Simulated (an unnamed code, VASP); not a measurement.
One calculation of Ga2O3, two programs

INCAR

```
SYSTEM = Ga2O3
PREC = Accurate
ENCUT = 520
EDIFF = 1E-6
ISMEAR = -1
SIGMA = 0.02
LREAL = .FALSE.
LASPH = .TRUE.
NELM = 60
ALGO = Normal
ISIF = 2
LWAVE = .FALSE.
LCHARG = .TRUE.
GGA = PE
LELF = .TRUE.
LVHAR = .TRUE.
NBANDS = 55
```

The input KPOINTS:

```
Automatic mesh
0
G
  6 6 6
  0 0 0
```

File POSCAR:

```
Ga2O3
1.0
    2.4922617652      1.4389080010      4.4806389205
   -2.4922617652      1.4389080010      4.4806389205
    0.0000000000     -2.8778160020      4.4806389205
Ga O
4 6
Direct
    0.8554263236      0.8554263236      0.8554263236
    0.6445736764      0.6445736764      0.6445736764
    0.1445736764      0.1445736764      0.1445736764
    0.3554263236      0.3554263236      0.3554263236
    0.7500000000      0.4463665335      0.0536334665
    0.4463665335      0.0536334665      0.7500000000
    0.0536334665      0.7500000000      0.4463665335
    0.2500000000      0.5536334665      0.9463665335
    0.9463665335      0.2500000000      0.5536334665
    0.5536334665      0.9463665335      0.2500000000
```

Input for the unnamed code:

```yaml
crystal:
  lattice:
    - [2.4922617652, 1.438908001, 4.4806389205]
    - [-2.4922617652, 1.438908001, 4.4806389205]
    - [0.0, -2.877816002, 4.4806389205]
  atoms:
    - { symbol: Ga, position: [0.8554263236, 0.8554263236, 0.8554263236] }
    - { symbol: Ga, position: [0.6445736764, 0.6445736764, 0.6445736764] }
    - { symbol: Ga, position: [0.1445736764, 0.1445736764, 0.1445736764] }
    - { symbol: Ga, position: [0.3554263236, 0.3554263236, 0.3554263236] }
    - { symbol: O, position: [0.75, 0.4463665335, 0.0536334665] }
    - { symbol: O, position: [0.4463665335, 0.0536334665, 0.75] }
    - { symbol: O, position: [0.0536334665, 0.75, 0.4463665335] }
    - { symbol: O, position: [0.25, 0.5536334665, 0.9463665335] }
    - { symbol: O, position: [0.9463665335, 0.25, 0.5536334665] }
    - { symbol: O, position: [0.5536334665, 0.9463665335, 0.25] }
kpoints:
  mp_grid: { grid: [6, 6, 6] }
  band_path:
    path:
      - [[0.0, 0.0, 0.0], [0.5, 0.5, 0.5], [0.7645798190177, 0.2354201809823, 0.5]]
      - [[0.5, -0.2354201809823, 0.2354201809823], [0.5, 8.30924210928e-17, -2.292606828931e-17], [0.0, 0.0, 0.0], [0.3677100904911, -0.3677100904911, -5.648248590464e-17]]
      - [[0.6322899095089, 6.441273716077e-17, 0.3677100904911], [0.5, 6.441273716077e-17, 0.5], [0.0, 0.0, 0.0]]
    npoints: 10
hamiltonian:
  xc: pbe
scf:
  occupations: { method: fermi_dirac, width: 0.02 }
  n_extra_bands: 6
output:
  forces: true
  stress: true
  eigenvalues: true
```

Alike in both runs: task single point; functional PBE; k mesh 6 × 6 × 6; occupations fermi-dirac, width 0.02 eV; no spin polarisation.

|  | VASP | unnamed code |
| --- | --- | --- |
| version | VASP 6.6.1 | unnamed code |
| potentials or method | VASP PAW PBE potentials, release 64 (Ga_d, O) | plane waves, PAW |
| plane-wave cutoff (eV) | 520 | 420 |
| valence electrons in the cell | 88 | 88 |

|  | VASP | unnamed code | unnamed code less VASP |
| --- | --- | --- | --- |
| gap on the k mesh at the Fermi level (eV) | 2.85 | 2.85 | +0.007 |
| pressure (GPa) | 10.5 | 9.4 | -1.06 |
| traceless stress, the component that is largest in VASP (GPa) | -0.85 | -0.78 | +0.077 |
| rms of the force components (eV/Å) | 0.027 | 0.021 | -0.0055 |

Atom by atom the forces differ by 0.007 eV/Å (rms over components).

Time and hardware:

- unnamed code: 9.6 s of wall time on 4 threads of an Intel Xeon at 2.5 GHz (Skylake/Cascade Lake), started by `dft run input.yaml --threads 4 --pin off --max-ram 6451MiB --backend cpu --events-out ev --progress --plain --runs-dir out`.

Each time is that of a single run on a shared host, so it is rough. A time includes anything else that the run computed. The unnamed code was a development build. These times show the scale of the cost.
